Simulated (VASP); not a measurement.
A run of VASP 6.6.1 is set up as follows.

File INCAR:

```
SYSTEM = GaSb
ALGO = Normal
EDIFF = 1E-6
ENCUT = 520
GGA = PE
ISIF = 2
ISMEAR = -1
LASPH = .TRUE.
LCHARG = .TRUE.
LELF = .TRUE.
LREAL = .FALSE.
LVHAR = .TRUE.
LWAVE = .FALSE.
NBANDS = 16
NELM = 100
PREC = Accurate
SIGMA = 0.02
```

Contents of KPOINTS:

```
k-points
0
G
  8 8 8
  0 0 0
```

File POSCAR:

```
GaSb
1.0
   -0.1166137970      3.0719001529      3.0719001529
    3.0719001529     -0.1166137970      3.0719001529
    3.0719001529      3.0719001529     -0.1166137970
Ga Sb
1 1
Direct
   -0.0025213719     -0.0025213719     -0.0025213719
    0.2525213719      0.2525213719      0.2525213719
```

Potentials or basis: VASP PAW PBE potentials, release 64 (Ga_d, Sb).

Run with:

```sh
$ cat potpaw_PBE.64/Ga_d/POTCAR potpaw_PBE.64/Sb/POTCAR > POTCAR
$ mpirun -np 1 vasp_std > vasp.out
```

**Question.** Predict the largest force.

**Answer.** 0.066 eV/Å.

**Question.** Predict the band gap on the k mesh.

**Answer.** Zero (bands 9 and 10 overlap by 0.11 eV).

Forces on the atoms (eV/Å):
```
Ga  -0.038 -0.038 -0.038
Sb   0.038  0.038  0.038
```

Caveat: the cell differs from its parent crystal (epitaxial 111 strain +4.0%); semilocal functionals underestimate gaps, and a narrow one can read as zero; spin-orbit coupling is left out, which moves the levels of the heavy elements.

Cost: the PBE single point behind this (2 atoms in its input) took 48 s of wall time on one MPI rank of Intel Xeon 8259CL. The host was shared with other jobs.
